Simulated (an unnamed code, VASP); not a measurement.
**One calculation of Al2Ru, two programs**

The input INCAR:

```
SYSTEM = Al2Ru
  ALGO = Fast
  EDIFF = 1E-7
  ENCUT = 520
  GGA = CA
  ISIF = 2
  ISMEAR = 0
  LASPH = .True.
  LCHARG = .True.
  LELF = .True.
  LREAL = .False.
  LVHAR = .True.
  LWAVE = .False.
  NBANDS = 29
  NELM = 80
  PREC = Accurate
  SIGMA = 0.03
```

File KPOINTS:

```
k-points
0
Gamma
  10 10 10
  0 0 0
```

The input POSCAR:

```
Al2Ru
1.0
    0.0000000000      3.9836241385      4.3794984827
    2.2098125862      0.0000000000      4.3794984827
    2.2098125862      3.9836241385      0.0000000000
Al Ru
4 2
Direct
    0.0788992938      0.4211007062      0.0788992938
    0.4211007062      0.0788992938      0.4211007062
    0.1711007062      0.8288992938      0.1711007062
    0.8288992938      0.1711007062      0.8288992938
    0.7500000000      0.7500000000      0.7500000000
    0.5000000000      0.5000000000      0.5000000000
```

Input for the unnamed code:

```yaml
crystal:
  lattice:
    - [0.0, 3.9836241385, 4.3794984827]
    - [2.2098125862, 0.0, 4.3794984827]
    - [2.2098125862, 3.9836241385, 0.0]
  atoms:
    - { symbol: Al, position: [0.0788992938, 0.4211007062, 0.0788992938] }
    - { symbol: Al, position: [0.4211007062, 0.0788992938, 0.4211007062] }
    - { symbol: Al, position: [0.1711007062, 0.8288992938, 0.1711007062] }
    - { symbol: Al, position: [0.8288992938, 0.1711007062, 0.8288992938] }
    - { symbol: Ru, position: [0.75, 0.75, 0.75] }
    - { symbol: Ru, position: [0.5, 0.5, 0.5] }
basis:
  ecutwfc: 420
kpoints:
  mp_grid: { grid: [10, 10, 10] }
hamiltonian:
  xc: lda
  pseudopotentials: { kind: paw, paw: { folder: soft_1 } }
scf:
  occupations: { method: gaussian, width: 0.03 }
output:
  forces: true
  stress: true
  eigenvalues: true
```

Change from the starting cell: volume 12.851 Å^3 an atom, stretch along a over the lengths across it, relative to the relaxed cell 0.9415.

Alike in both runs: task single point; functional LDA; k mesh 10 × 10 × 10; occupations gaussian, width 0.03 eV; no spin polarisation.

|  | VASP | unnamed code |
| --- | --- | --- |
| version | VASP 6.6.1 | unnamed code |
| potentials or method | VASP PAW LDA potentials, release 64 (Al, Ru_pv) | scalar-relativistic, plane waves, PAW |
| plane-wave cutoff (eV) | 520 | 420 |
| valence electrons in the cell | 40 | 44 |

```tsv
	VASP	unnamed code	unnamed code less VASP
gap on the k mesh at the Fermi level (eV)	none	none	-
pressure (GPa)	9.9	9.4	-0.56
traceless stress, the component that is largest in VASP (GPa)	13.27	13.23	-0.048
rms of the force components (eV/Å)	0.144	0.142	-0.0019
```

The unnamed code warns that its potentials were made for another functional, while VASP's fit it. LDA's correlation is that of Perdew and Zunger in VASP and of Perdew and Wang (1992) in the unnamed code. Atom by atom the forces differ by 0.002 eV/Å (rms over components). A gap of «none» marks a metal or a gap that the smearing closes. VASP's potentials hold 40 valence electrons a cell and the unnamed code's 44, so a difference there can come from the potentials and not from the codes.

Run times:

- unnamed code: 12 s of wall time on 4 threads of an Arm Neoverse N1, started by `dft run input.yaml --threads 4 --pin off --max-ram 8192MiB --backend cpu --events-out ev --progress --plain --runs-dir out`.

Each run was timed once on a host shared with other jobs, which can slow it. A time includes anything else that the run computed. The unnamed code was a development build.
